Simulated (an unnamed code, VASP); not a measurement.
# One calculation of TiO2, two programs

```
Ti O
1.0
     3.81800    0.00000    0.00000
     0.00000    3.81800    0.00000
     0.00000    0.00000    9.92174
Ti O
4 8
Direct
  0.00000 0.00000 0.00000
  0.00000 0.50000 0.25000
  0.50000 0.50000 0.50000
  0.50000 0.00000 0.75000
  0.00000 0.50000 0.45363
  0.00000 0.00000 0.20363
  0.00000 0.50000 0.04637
  0.50000 0.50000 0.29637
  0.50000 0.00000 0.95363
  0.50000 0.50000 0.70363
  0.50000 0.00000 0.54637
  0.00000 0.00000 0.79637
```

Alike in both runs: task single point; functional PBE; k mesh 6 × 6 × 4; occupations gaussian, width 0.02 eV; no spin polarisation; Hubbard terms Ti d U = 4.0 eV.

```csv
,VASP,unnamed code
version,VASP 6.6.1,unnamed code
potentials or method,"VASP PAW PBE potentials, release 64 (Ti_sv, O)","scalar-relativistic, plane waves, PAW"
plane-wave cutoff (eV),520,420
valence electrons in the cell,96,96
```

|  | VASP | unnamed code | unnamed code less VASP |
| --- | --- | --- | --- |
| gap on the k mesh at the Fermi level (eV) | 2.74 | 2.70 | -0.042 |
| least direct gap on the mesh (eV) | 2.75 | 2.72 | -0.032 |
| pressure (GPa) | 1.8 | -2.3 | -4.01 |
| traceless stress, the component that is largest in VASP (GPa) | -1.34 | -0.67 | +0.673 |
| rms of the force components (eV/Å) | 0.066 | 0.002 | -0.0643 |

The programs project onto different local orbitals, so the same U acts differently, and such runs can settle in different states. Atom by atom the forces differ by 0.064 eV/Å (rms over components).

Run times:

- unnamed code: 88 s of wall time on 1 thread of an Intel Xeon Platinum 8259CL (Skylake/Cascade Lake), started by `dft run input.yaml --threads 1 --pin off --max-ram 2560MiB --backend cpu --events-out ev --progress --plain --runs-dir out`.

Each run was timed once on a host shared with other jobs, which can slow it. A time includes anything else that the run computed. The unnamed code was a development build. These times show the scale of the cost.
